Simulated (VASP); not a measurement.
Set up this calculation in VASP 6.6.1, as the native input.

- Task: relaxation of cell and atoms
- Functional: PBE
- Potentials or basis: VASP PAW PBE potentials, release 64 (Ge_d, Te, O)
- Cutoff: 600 eV
- k mesh: 3 × 3 × 2
- Occupations: gaussian, width 0.15 eV
- Spin: no spin polarisation
- Dipole correction: no
- Further INCAR settings: ALGO = Normal; EDIFF = 1e-07; IBRION = 2; EDIFFG = -0.08; NSW = 36; ISIF = 3

The structure of Ge2TeO4 lies in POSCAR:

```
Ge2TeO4
1.0
    3.5926521600      0.0000000000      0.0000000000
    0.0000000000      3.5926521600      0.0000000000
    0.0000000000      0.0000000000      8.0078476500
Ge Te O
2 1 4
Direct
    0.0000000000      0.5000000000      0.2612232300
    0.5000000000      0.0000000000      0.7387767700
    0.5000000000      0.5000000000      0.5000000000
    0.5000000000      0.0000000000      0.3609859300
    0.0000000000      0.5000000000      0.6390140700
    0.5000000000      0.5000000000      0.0000000000
    0.0000000000      0.0000000000      0.0000000000
```

The cell was generated, and may not be a known phase.

The input as run:

INCAR

```
SYSTEM = Ge2TeO4
PREC = Accurate
ENCUT = 600
EDIFF = 1E-7
ISMEAR = 0
SIGMA = 0.15
LREAL = .FALSE.
LASPH = .TRUE.
NELM = 120
ALGO = Normal
ISIF = 3
LWAVE = .FALSE.
LCHARG = .FALSE.
GGA = PE
IBRION = 2
NSW = 36
EDIFFG = -0.08
GGA_COMPAT = .FALSE.
NELMIN = 4
```

KPOINTS

```
regular mesh
0
G
  3 3 2
  0 0 0
```

Potentials or basis: VASP PAW PBE potentials, release 64 (Ge_d, Te, O).

The run is started by

```bash
$ cat potpaw_PBE.64/Ge_d/POTCAR potpaw_PBE.64/Te/POTCAR potpaw_PBE.64/O/POTCAR > POTCAR
$ mpirun -np 1 vasp_std > vasp.out
```

Results of the run:

| Property | Result |
| --- | --- |
| Relaxed volume | 15.15 Å³/atom |
| Relaxed cell | a = 3.668 Å, b = 3.668 Å, c = 7.884 Å, α = 90.00°, β = 90.00°, γ = 90.00° |
| Space group after relaxing (to 0.1 Å) | P-4m2 (No. 115) |
| Energy gained by relaxing | 1455.5 meV/atom |
| Ionic steps | 18 |
| Pressure after relaxing | 0.1 GPa |
| Largest force after relaxing | 0.063 eV/Å |
| Band gap on the k mesh | zero (bands 29 and 30 overlap by 0.19 eV) |

Caveat: the k points lie up to 0.57 Å⁻¹ apart in the final cell; spin-orbit coupling is left out, which moves the levels of the heavy elements; the relaxation stopped at a loose force limit of 0.08 eV/Å, so its end isn't a converged minimum.

It took 12 min on 1 thread of Intel Xeon 8481C, with other jobs on the host, peak memory 0.25 GiB.
